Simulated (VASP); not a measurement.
# Li2Se (Fm-3m) in VASP: notebook, part 2 of 2

VASP 6.6.1. The steps go on from the part before.

### Step 3. Single point, PBEsol

This run uses another cell than the first one, of 19.13 Å³/atom, 1.019 times its volume.

INCAR reads:

```
SYSTEM = Li2Se
PREC = Accurate ; ENCUT = 750
EDIFF = 1E-6 ; ISMEAR = -1
SIGMA = 0.05 ; LREAL = .FALSE.
LASPH = .TRUE. ; NELM = 120
ALGO = Normal ; ISIF = 2
LWAVE = .FALSE. ; LCHARG = .FALSE.
GGA = PS ; NBANDS = 13
GGA_COMPAT = .FALSE.
```

KPOINTS reads:

```
Automatic mesh
0
G
  8 8 8
  0 0 0
```

POSCAR reads:

```
Li2Se
1.0
    0.0000000000      3.0613874993      3.0613874993
    3.0613874993      0.0000000000      3.0613874993
    3.0613874993      3.0613874993      0.0000000000
Se Li
1 2
Direct
    0.0000000000      0.0000000000      0.0000000000
    0.7500000000      0.7500000000      0.7500000000
    0.2500000000      0.2500000000      0.2500000000
```

Potentials or basis: VASP PAW PBE potentials, release 64 (Se, Li_sv).

Started as:

```sh
cat potpaw_PBE.64/Se/POTCAR potpaw_PBE.64/Li_sv/POTCAR > POTCAR
mpirun -np 1 vasp_std > vasp.out
```

OUTCAR:

```text
SYSTEM = Li2Se
   PREC = Accurate
   ENCUT = 750
   EDIFF = 1E-6
   ISMEAR = -1
   LREAL = .FALSE.
   LASPH = .TRUE.
   NELM = 120
   ISIF = 2
   GGA = PS

 ion  position               nearest neighbor table
   1  0.000  0.000  0.000-   2 2.65   2 2.65   2 2.65   3 2.65   3 2.65   3 2.65   3 2.65   2 2.65

   2  0.750  0.750  0.750-   1 2.65   1 2.65   1 2.65   1 2.65
   3  0.250  0.250  0.250-   1 2.65   1 2.65   1 2.65   1 2.65

  LATTYP: Found a face centered cubic cell.
 ALAT       =     6.1227749986

  Lattice vectors:

 A1 = (   0.0000000000,   3.0613874993,   3.0613874993)
 A2 = (   3.0613874993,   0.0000000000,   3.0613874993)
 A3 = (   3.0613874993,   3.0613874993,   0.0000000000)

Analysis of symmetry for initial positions (statically):
=====================================================================
 Subroutine PRICEL returns:
 Original cell was already a primitive cell.

 Routine SETGRP: Setting up the symmetry group for a
 face centered cubic supercell.

 Subroutine GETGRP returns: Found 48 space group operations
 (whereof 48 operations were pure point group operations)
 out of a pool of 48 trial point group operations.

The static configuration has the point symmetry O_h .

Analysis of symmetry for dynamics (positions and initial velocities):
=====================================================================
 Subroutine PRICEL returns:
 Original cell was already a primitive cell.

 Routine SETGRP: Setting up the symmetry group for a
 face centered cubic supercell.

 Subroutine GETGRP returns: Found 48 space group operations
 (whereof 48 operations were pure point group operations)
 out of a pool of 48 trial point group operations.

The dynamic configuration has the point symmetry O_h .

 Subroutine INISYM returns: Found 48 space group operations
 (whereof 48 operations are pure point group operations),
 and found     1 'primitive' translations

[... 118 lines left out ...]
  Fermi-wavevector in a.u.,A,eV,Ry     =   0.971718  1.836281 12.847111  0.944236
  Thomas-Fermi vector in A             =   2.101958
   LORBIT       =      0    0 simple, 1 ext, 2 COOP (PROOUT), +10 PAW based schemes
   GGA     = PS    functional components
   LHFCALC =     F    Hartree Fock is set to
   AEXX    =    0.0000 exact exchange contribution
   IVDW    =     0    specifies the selected vdW correction
   LEPSILON=     F    determine dielectric tensor
   LRPA    =     F    only Hartree local field effects (RPA)
 non-spin polarized calculation
  energy-cutoff  :      750.00
  volume of cell :       57.38
 maximum number of plane-waves:      2698
   NGX = 19   NGY = 19   NGZ = 19

 number of electron      12.0000001 magnetization

 Free energy of the ion-electron system (eV)
  ---------------------------------------------------
  ext. energy  EPLUGINS =         0.00000000
  ---------------------------------------------------
  free energy    TOTEN  =       -11.51944726 eV

  energy without entropy =      -11.51944726  energy(sigma->0) =      -11.51944726

 E-fermi :   1.5933     XC(G=0):  -8.1675

 val. band max:        0.6018655301   @ k =   0.0000   0.0000   0.0000
 cond. band min:       3.4794066401   @ k =   0.5000   0.5000   0.0000
 fundamental gap:      2.8775411099
 Fermi energy:         1.5932863675

 k-point     1 :       0.0000    0.0000    0.0000
  band No.  band energies     occupation
      1     -43.5202      2.00000
      2     -43.5001      2.00000
      3     -10.6603      2.00000
      4       0.6019      2.00000
      5       0.6019      2.00000
      6       0.6019      2.00000
      7       3.6079      0.00000
      8       6.1375      0.00000
      9       6.1375      0.00000
     10       6.1375      0.00000
     11      10.9594      0.00000
     12      10.9594      0.00000
     13      11.1807      0.00000
[... 354 lines left out ...]
  band No.  band energies     occupation
      1     -43.5098      2.00000
      2     -43.5098      2.00000
      3     -10.2862      2.00000
      4      -1.8635      2.00000
      5      -0.6277      2.00000
      6      -0.2592      2.00000
      7       5.8365      0.00000
      8       6.0886      0.00000
      9       7.9953      0.00000
     10       8.6329      0.00000
     11       9.6582      0.00000
     12      10.9074      0.00000
     13      12.8519      0.00000

 [... further k-points ...]
[... 5 lines left out ...]
  --------------------------------------------------------------------------------------
  -------------------------------------------------------------------------------------
  Total       -0.9408750     -0.9408750     -0.9408750     -0.0000000     -0.0000000      0.0000000
  in kB      -26.2698492    -26.2698492    -26.2698492     -0.0000000     -0.0000000      0.0000000
  external PRESSURE =     -26.2698492 kB  Pullay stress =       0.0000000 kB

 VOLUME and BASIS-vectors are now :
 -----------------------------------------------------------------------------
  energy-cutoff  :      750.00
  volume of cell :       57.38
      direct lattice vectors                 reciprocal lattice vectors
     0.000000000  3.061387499  3.061387499    -0.163324636  0.163324636  0.163324636
     3.061387499  0.000000000  3.061387499     0.163324636 -0.163324636  0.163324636
     3.061387499  3.061387499  0.000000000     0.163324636  0.163324636 -0.163324636

 POSITION                                       TOTAL-FORCE (eV/Angst)
 -----------------------------------------------------------------------------------
      0.00000      0.00000      0.00000        -0.000000      0.000000      0.000000
      4.59208      4.59208      4.59208         0.000000      0.000000      0.000000
      1.53069      1.53069      1.53069        -0.000000     -0.000000     -0.000000
 -----------------------------------------------------------------------------------
    total drift:                                0.000000     -0.000000      0.000000

  FREE ENERGIE OF THE ION-ELECTRON SYSTEM (eV)
  ---------------------------------------------------
  free  energy   TOTEN  =       -11.5194472616 eV

  energy  without entropy=      -11.5194472616  energy(sigma->0) =      -11.51944726
```

stdout:

```text
POSCAR found type information on POSCAR SeLi
 POSCAR found :  2 types and       3 ions
 scaLAPACK will be used
 -----------------------------------------------------------------------------
|                                                                             |
|                                                                             |
|     You enforced a specific xc type in the INCAR file but a different       |
|     I HOPE YOU KNOW WHAT YOU ARE DOING!                                     |
|                                                                             |
 -----------------------------------------------------------------------------

 LDA part: xc-table for (Slater+PW92), standard interpolation
 POSCAR, INCAR and KPOINTS ok, starting setup
 FFT: planning ... GRIDC
 FFT: planning ... GRID_SOFT
 FFT: planning ... GRID
 WAVECAR not read
 entering main loop
```

It took 23 s on 1 thread of Intel Xeon 6975P-C (Granite Rapids), shared host; peak memory 0.24 GiB.

Results:

| Item | Value |
| --- | --- |
| Free energy | -11.5194 eV |
| Pressure | -2.6 GPa |
| Band gap on the k mesh | 2.88 eV, indirect (least direct gap 3.01 eV) |

Caveat: the PAW data sets were made with another functional, which shifts forces and pressure a little. A hybrid or GW would open this gap; PBEsol tends to underestimate it.
